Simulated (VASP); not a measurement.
## CsCl: electric field gradients with LDA

CsCl:

```
Cs Cl
1.0
     0.03510    3.52755    3.52755
     3.52755    0.03510    3.52755
     3.52755    3.52755    0.03510
Cs Cl
1 1
Direct
  0.00000 0.00000 0.00000
  0.50000 0.50000 0.50000
```

This cell differs from its parent crystal: equal xy, yz and zx shear strains of +1 %.

```json
{
 "Program": "VASP 6.6.1",
 "Task": "electric field gradients",
 "Functional": "LDA",
 "Potentials or basis": "VASP PAW LDA potentials, release 64 (Cs_sv, Cl)",
 "Cutoff": "400 eV",
 "k mesh": "6 × 6 × 6",
 "Occupations": "fermi-dirac, width 0.02 eV",
 "Spin": "no spin polarisation",
 "Dipole correction": "no",
 "Further INCAR settings": "ALGO = Normal; EDIFF = 1e-08; NBANDS = 15"
}
```

```
Pressure                                : -1.7 GPa
Band gap on the k mesh                  : 4.47 eV (least direct gap 4.49 eV)
Largest electric field gradient by atom : Cs -4.6; Cl +0.9 V/Å²
```

Levels at points of the mesh, in eV from the valence-band top:
```tsv
k point	band 6	band 7	band 8	band 9	band 10	band 11
(0.00, 0.00, 0.00)	-0.03	-0.02	-0.02	4.47	6.71	6.82
(0.50, 0.00, 0.00)	-0.69	-0.40	-0.38	6.64	7.39	8.46
(0.50, 0.50, 0.00)	-0.02	-0.01	0.00	5.20	7.03	8.73
(0.50, 0.50, 0.50)	-0.70	-0.37	-0.37	6.60	7.36	8.48
```

Electric field gradients, principal values (V/Å²):
```tsv
atom	least	middle	greatest (by size)
1 Cs	2.322	2.322	-4.644
2 Cl	-0.473	-0.473	0.947
```

Wall time 54 s on 1 thread of Intel Xeon 8259CL (shared host), peak memory 0.18 GiB.

Caveat: the cell differs from its parent crystal (equal xy, yz and zx shear strains of +1 %); without QUAD_EFG the Cq values of the log hold for a quadrupole moment of 1 mb, not for the nuclei; spin-orbit coupling is left out, which moves the levels of the heavy elements. A k mesh can miss the band edges.
